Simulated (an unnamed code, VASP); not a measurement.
# Two plane-wave programs on CdP

```
Cd P
1.0
     2.11927   -5.76724    0.00000
     2.11927    5.76724    0.00000
     0.00000    0.00000    3.40874
Cd P
2 2
Direct
  0.83632 0.16368 0.25000
  0.16368 0.83632 0.75000
  0.57163 0.42837 0.25000
  0.42837 0.57163 0.75000
```

Alike in both runs: task relaxation of cell and atoms; functional PBE; k mesh 4 × 4 × 6; occupations gaussian, width 0.1 eV; no spin polarisation.

```csv
,VASP,unnamed code
version,VASP 6.6.1,unnamed code
potentials or method,"VASP PAW PBE potentials, release 64 (Cd, P)","scalar-relativistic, plane waves, PAW"
plane-wave cutoff (eV),600,420
valence electrons in the cell,34,50
```

|  | VASP | unnamed code | unnamed code less VASP |
| --- | --- | --- | --- |
| gap on the k mesh at the Fermi level, each at its own relaxed structure (eV) | none | none | - |
| relaxed volume (Å³/atom) | 21.19 | 21.13 | -0.059 |
| relaxed length of the cell vector where the two differ most in proportion (Å) | 7.576 | 7.559 | -0.0162 |

A gap of «none» marks a metal or a gap that the smearing closes. VASP's potentials hold 34 valence electrons a cell and the unnamed code's 50, so a difference there can come from the potentials and not from the codes.

The k mesh is coarse, so the values compare programs but aren't converged.

Run times:

- unnamed code: 74 s of wall time on 1 thread of an Intel Xeon Platinum 8488C (Sapphire Rapids), started by `dft run input.yaml --threads 1 --pin off --max-ram 2560MiB --backend cpu --events-out ev --progress --plain --runs-dir out`.

Each run was timed once on a host shared with other jobs, which can slow it. The unnamed code's time covers its whole relaxation, of 22 steps. The unnamed code was a development build. These times show the scale of the cost.
